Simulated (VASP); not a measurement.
PbSe (Clausthalite):

```
Pb Se
1.0
     0.00000    3.06969    3.06969
     3.06969    0.00000    3.06969
     3.06969    3.06969    0.00000
Pb Se
1 1
Direct
  0.00000 0.00000 0.00000
  0.50000 0.50000 0.50000
```

Base run:

```yaml
Program: VASP 6.6.1
Functional: PBE
Potentials_or_basis: VASP PAW PBE potentials, release 64 (Pb_d, Se)
Cutoff: 500 eV
k_mesh: 8 × 8 × 8
Occupations: gaussian, width 0.01 eV
Spin: no spin polarisation
```

Its results: band gap on the k mesh 0.32 eV, direct; pressure 1.9 GPa.

**Question.** After a change of settings the same cell gave: band gap on the k mesh 0.74 eV, direct; pressure 0.7 GPa. Which change was it?
A. k mesh from 8 × 8 × 8 to 12 × 12 × 12
B. functional from PBE to HSE06; cutoff from 500 eV to 400 eV; k mesh from 8 × 8 × 8 to 4 × 4 × 4
C. k mesh from 8 × 8 × 8 to 14 × 14 × 14

**Answer.** B.

Caveats: some runs use coarse meshes; spin-orbit coupling is left out, which moves the levels of the heavy elements; the PAW data sets were made with another functional, which shifts forces and pressure a little (some runs).

Wall-clock times with 2 atoms in the input: PBE single point (3 runs), 25 to 82 s each; HSE06 single point, 9.6 min. They ran on one MPI rank of AMD EPYC 7R43 (Zen 3). Launch command: `mpirun -np 1 vasp_std > vasp.out`. Each time covers all that its run computed. The hosts were shared, so the times are rough.
